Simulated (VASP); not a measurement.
# GaAs (F-43m) in VASP: further runs

The runs below take GaAs through phonons, elastic constants, dielectric tensor, with PBE+D4, RPBE+D3(BJ), PBE+D3(BJ), LDA.

All numbers are computed with VASP 6.6.1; they aren't measurements. Logs are shortened: lines on timing, memory, paths and dates and some standing lists are left out, and cuts for length are marked.

**1. The cell of the first run**

The structure is cubic, space group F-43m (No. 216). The conventional cell has a = 5.654 Å, b = 5.654 Å, c = 5.654 Å, α = 90.00°, β = 90.00°, γ = 90.00°. As (site symmetry -43m) has 4 Ga at 2.45 Å within 3.2 Å. Ga (site symmetry -43m) has 4 As at 2.45 Å within 3.2 Å.

**2. Phonons, PBE+D4**

Contents of INCAR:

```
  PREC = Accurate
  ENCUT = 520
  EDIFF = 1E-8
  ISMEAR = 0
  SIGMA = 0.01
  LREAL = False
  LASPH = True
  NELM = 60
  ALGO = Normal
  ISIF = 2
  LWAVE = False
  LCHARG = False
  GGA = PE
  IVDW = 13
  NBANDS = 16
  IBRION = 6
  NFREE = 2
  POTIM = 0.015
  NSW = 1
```

Contents of KPOINTS:

```
regular mesh
0
Gamma
  6 6 6
```

Contents of POSCAR:

```
GaAs
1.0
    0.0000000000      2.8268500000      2.8268500000
    2.8268500000      0.0000000000      2.8268500000
    2.8268500000      2.8268500000      0.0000000000
As Ga
1 1
Direct
    0.7500000000      0.7500000000      0.7500000000
    0.0000000000      0.0000000000      0.0000000000
```

Potentials or basis: VASP PAW PBE potentials, release 64 (As, Ga_d).

Launch:

```sh
$ cat potpaw_PBE.64/As/POTCAR potpaw_PBE.64/Ga_d/POTCAR > POTCAR
$ mpirun -np 1 vasp_std > vasp.out
```

OUTCAR:

```text
PREC = Accurate
   ENCUT = 520
   EDIFF = 1E-8
   ISMEAR = 0
   LREAL = False
   LASPH = True
   NELM = 60
   ISIF = 2
   GGA = PE
   IVDW = 13
   IBRION = 6
   NFREE = 2
   POTIM = 0.015
   NSW = 1

 ion  position               nearest neighbor table
   1  0.750  0.750  0.750-   2 2.45   2 2.45   2 2.45   2 2.45
   2  0.000  0.000  0.000-   1 2.45   1 2.45   1 2.45   1 2.45

  LATTYP: Found a face centered cubic cell.
 ALAT       =     5.6537000000

  Lattice vectors:

 A1 = (   0.0000000000,   2.8268500000,   2.8268500000)
 A2 = (   2.8268500000,   0.0000000000,   2.8268500000)
 A3 = (   2.8268500000,   2.8268500000,   0.0000000000)

Analysis of symmetry for initial positions (statically):
=====================================================================
 Subroutine PRICEL returns:
 Original cell was already a primitive cell.

 Routine SETGRP: Setting up the symmetry group for a
 face centered cubic supercell.

 Subroutine GETGRP returns: Found 24 space group operations
 (whereof 24 operations were pure point group operations)
 out of a pool of 48 trial point group operations.

The static configuration has the point symmetry T_d .

Analysis of symmetry for dynamics (positions and initial velocities):
=====================================================================
 Subroutine PRICEL returns:
 Original cell was already a primitive cell.

 Routine SETGRP: Setting up the symmetry group for a
 face centered cubic supercell.

 Subroutine GETGRP returns: Found 24 space group operations
 (whereof 24 operations were pure point group operations)
 out of a pool of 48 trial point group operations.

The dynamic configuration has the point symmetry T_d .

 Subroutine INISYM returns: Found 24 space group operations
 (whereof 24 operations are pure point group operations),
 and found     1 'primitive' translations

----------------------------------------------------------------------------------------

                                     Primitive cell

  volume of cell :      45.1792

  direct lattice vectors                    reciprocal lattice vectors
     0.000000000  2.826850000  2.826850000    -0.176875321  0.176875321  0.176875321
[... 113 lines left out ...]
 maximum number of plane-waves:      1243
 NGX is ok and might be reduce to    30
   NGX = 15   NGY = 15   NGZ = 15

--------------------------------------- Ionic step        1  -------------------------------------------

 number of electron      17.9999995 magnetization

 Free energy of the ion-electron system (eV)
  ---------------------------------------------------
  ext. energy  EPLUGINS =         0.00000000
  ---------------------------------------------------
  free energy    TOTEN  =        -8.22700822 eV

  energy without entropy =       -8.22700822  energy(sigma->0) =       -8.22700822

------------------------ aborting loop because EDIFF is reached ----------------------------------------

  DFT-D4 for vdW energy calculation

  Edisp (eV):   -0.83933
[... 151 lines left out ...]
--------------------------------------- Ionic step        5  -------------------------------------------

 number of electron      17.9999998 magnetization

 Free energy of the ion-electron system (eV)
  ---------------------------------------------------
  ext. energy  EPLUGINS =         0.00000000
  ---------------------------------------------------
  free energy    TOTEN  =        -8.22593520 eV

  energy without entropy =       -8.22593520  energy(sigma->0) =       -8.22593520

 E-fermi :   4.0757     XC(G=0):  -9.5833

 val. band max:        3.9859842241   @ k =   0.0000   0.0000   0.0000
 cond. band min:       4.4586508689   @ k =   0.0000   0.0000   0.0000
 fundamental gap:      0.4726666448
 Fermi energy:         4.0757277873

 k-point     1 :       0.0000    0.0000    0.0000
  band No.  band energies     occupation
      1     -10.8804      2.00000
      2     -10.8789      2.00000
      3     -10.8771      2.00000
      4     -10.7998      2.00000
      5     -10.7998      2.00000
      6      -8.7855      2.00000
[... 433 lines left out ...]
      3     -10.8528      2.00000
      4     -10.8034      2.00000
      5     -10.7946      2.00000
      6      -6.8964      2.00000
[... 8 lines left out ...]
     15      15.5092      0.00000
     16      15.8131      0.00000

 [... further k-points ...]

------------------------ aborting loop because EDIFF is reached ----------------------------------------

  DFT-D4 for vdW energy calculation

  Edisp (eV):   -0.83934
[... 25 lines left out ...]
  FREE ENERGIE OF THE ION-ELECTRON SYSTEM (eV)
  ---------------------------------------------------
  free  energy   TOTEN  =        -9.0652704254 eV

  energy  without entropy=       -9.0652704254  energy(sigma->0) =       -9.06527043

 INTERNAL STRAIN TENSORS FROM DISPLACED ATOMS
 ============================================

 INTERNAL STRAIN TENSOR FOR ION    1 for displacements in x,y,z  (eV/Angst):
          X           Y           Z          XY          YZ          ZX
  --------------------------------------------------------------------------------
  x     0.00000     0.00000     0.00000     0.00000     7.85455     0.00000
  y    -0.00000     0.00000     0.00000     0.00000     0.00000     7.85455
  z     0.00000     0.00000     0.00000     7.85455     0.00000     0.00000

 INTERNAL STRAIN TENSOR FOR ION    2 for displacements in x,y,z  (eV/Angst):
          X           Y           Z          XY          YZ          ZX
  --------------------------------------------------------------------------------
  x    -0.00000     0.00000     0.00000     0.00000    -7.84929     0.00000
  y    -0.00000    -0.00000    -0.00000     0.00000     0.00000    -7.84929
  z     0.00000     0.00000    -0.00000    -7.84929     0.00000     0.00000

 Eigenvectors and eigenvalues of the dynamical matrix
 ----------------------------------------------------

   1 f  =    8.044075 THz    50.542413 2PiTHz  268.321458 cm-1    33.267606 meV
             X         Y         Z           dx          dy          dz
      4.240275  4.240275  4.240275     0.000000    0.694566    0.000000
      0.000000  0.000000  0.000000     0.000000   -0.719429    0.000000
[... 21 lines left out ...]
   6 f/i=    0.003168 THz     0.019903 2PiTHz    0.105660 cm-1     0.013100 meV
             X         Y         Z           dx          dy          dz
      4.240275  4.240275  4.240275     0.000000    0.000000    0.719429
      0.000000  0.000000  0.000000     0.000000    0.000000    0.694566

 ELASTIC MODULI CONTR FROM IONIC RELAXATION (kBar)
 Direction    XX          YY          ZZ          XY          YZ          ZX
 --------------------------------------------------------------------------------
 XX          -0.0000      0.0000     -0.0000      0.0000     -0.0000      0.0000
 YY           0.0000     -0.0000     -0.0000      0.0000      0.0000     -0.0000
 ZZ          -0.0000     -0.0000     -0.0000     -0.0000     -0.0000     -0.0000
 XY           0.0000      0.0000     -0.0000   -228.6540      0.0000      0.0000
 YZ          -0.0000      0.0000     -0.0000      0.0000   -228.6540      0.0000
 ZX           0.0000     -0.0000     -0.0000      0.0000      0.0000   -228.6540
 --------------------------------------------------------------------------------
```

OSZICAR:

```text
N       E                     dE             d eps       ncg     rms          rms(c)
DAV:   1     0.871833802040E+02    0.87183E+02   -0.90111E+03   512   0.152E+03
DAV:   2    -0.141306076877E+01   -0.88596E+02   -0.84949E+02   576   0.317E+02
DAV:   3    -0.828490942041E+01   -0.68718E+01   -0.68494E+01   608   0.681E+01
[... 46 lines left out ...]
DAV:   4    -0.822593428491E+01   -0.40259E-05   -0.27985E-05  1920   0.461E-02    0.450E-03
DAV:   5    -0.822593519052E+01   -0.90560E-06   -0.25009E-06  1648   0.135E-02    0.154E-03
DAV:   6    -0.822593518515E+01    0.53706E-08   -0.20014E-07  2000   0.402E-03    0.352E-04
DAV:   7    -0.822593519665E+01   -0.11509E-07   -0.23049E-08  1712   0.157E-03    0.144E-04
DAV:   8    -0.822593519864E+01   -0.19872E-08   -0.33404E-09  1208   0.503E-04
   5 F= -.90652704E+01 E0= -.90652704E+01  d E =-.274977E-39
```

stdout:

```text
POSCAR found type information on POSCAR AsGa
 POSCAR found :  2 types and       2 ions
 scaLAPACK will be used
 LDA part: xc-table for (Slater+PW92), standard interpolation
 POSCAR, INCAR and KPOINTS ok, starting setup
 FFT: planning ... GRIDC
 FFT: planning ... GRID_SOFT
 FFT: planning ... GRID
 WAVECAR not read
 entering main loop
 Found     2 degrees of freedom:
 Finite differences POTIM= 0.01500 DOF=   2
 bond charge predicted
 Finite differences progress:
 bond charge predicted
 Finite differences progress:
 bond charge predicted
 Finite differences progress:
 bond charge predicted
 Finite differences progress:
```

It took 2.1 min on 1 thread of Intel Xeon 8259CL, shared host; peak memory 0.21 GiB.

Results:

| Quantity | Value |
| --- | --- |
| Highest phonon frequency at Γ, LO-TO splitting left out | 268 cm⁻¹ |
| Dispersion energy per atom | -0.420 eV |

Phonon frequencies in cm⁻¹ (negative: imaginary):
| q point | frequencies |
| --- | --- |
| (0.000, 0.000, 0.000) | 0 0 0 268 268 268 |

**3. Elastic constants, RPBE+D3(BJ)**

Contents of INCAR:

```
PREC     = Accurate       # precision mode
ENCUT    = 500            # plane-wave cutoff, eV
EDIFF    = 1E-8           # SCF threshold, eV
ISMEAR   = -1             # smearing method
SIGMA    = 0.01           # smearing width, eV
LREAL    = False          # projectors in reciprocal space
LASPH    = True           # aspherical terms in the spheres
NELM     = 120            # most SCF steps
ALGO     = Normal         # electronic algorithm
ISIF     = 3              # what is computed and relaxed
LWAVE    = False          # write WAVECAR
LCHARG   = True           # write CHGCAR
GGA      = RP             # functional
IVDW     = 12             # dispersion correction
NBANDS   = 16             # bands
IBRION   = 6              # ionic algorithm
NFREE    = 2            
POTIM    = 0.015          # step
NSW      = 1              # ionic steps
GGA_COMPAT= False
```

KPOINTS is that of step 2.

Edit POSCAR of step 2 so:

```diff
@@ -8,3 +8,3 @@
 Direct
-    0.7500000000      0.7500000000      0.7500000000
+    0.2500000000      0.2500000000      0.2500000000
     0.0000000000      0.0000000000      0.0000000000
```

Potentials or basis: VASP PAW PBE potentials, release 64 (As, Ga_d).

Launch:

```sh
$ cat potpaw_PBE.64/As/POTCAR potpaw_PBE.64/Ga_d/POTCAR > POTCAR
$ mpirun -np 1 vasp_std > vasp.out
```

Wall time 7.6 min (1 thread of Intel Xeon Platinum 8259CL at 2.50GHz (Skylake/Cascade Lake), shared host); peak memory 0.24 GiB.

Results (log left out):

| Property | Result |
| --- | --- |
| Elastic constants C11, C12, C44 | 94, 37, 51 GPa |
| Voigt bulk modulus | 56 GPa |
| Highest phonon frequency at Γ, LO-TO splitting left out | 277 cm⁻¹ |
| Dispersion energy per atom | -1.382 eV |

Phonon frequencies in cm⁻¹ (negative: imaginary):
| q point | frequencies |
| --- | --- |
| (0.000, 0.000, 0.000) | 0 0 0 277 277 277 |

Elastic tensor in Voigt notation (GPa, in the Cartesian axes of the cell as first typed):
```
94 37 37  0  0  0
37 94 37  0  0  0
37 37 94  0  0  0
 0  0  0 51  0  0
 0  0  0  0 51  0
 0  0  0  0  0 51
```

Clamped-ion elastic tensor (GPa):
```
94 37 37  0  0  0
37 94 37  0  0  0
37 37 94  0  0  0
 0  0  0 78  0  0
 0  0  0  0 78  0
 0  0  0  0  0 78
```

On the elastic constants: the cell is under a tension of 5.6 GPa (a pressure of −5.6 GPa), the mean of the first three numbers on the first "in kB" line of OUTCAR. VASP's IBRION = 6 tables leave the pressure out of the nine constants of the upper-left block (C11, C12, …, C33). This is a convention, and it matters only for a stressed cell: the moduli and the test of stability need the slopes of stress against strain, which include it. So 5.6 GPa was taken from those nine, and the others, such as C44, are unchanged. That makes C11 94 GPa in place of 99, and the Voigt bulk modulus 56 GPa in place of 61.

Caveat: the cell is under stress, which shifts elastic constants; three body term missing; the PAW data sets were made with another functional, which shifts forces and pressure a little.

(Continued in part 2 of 2.)
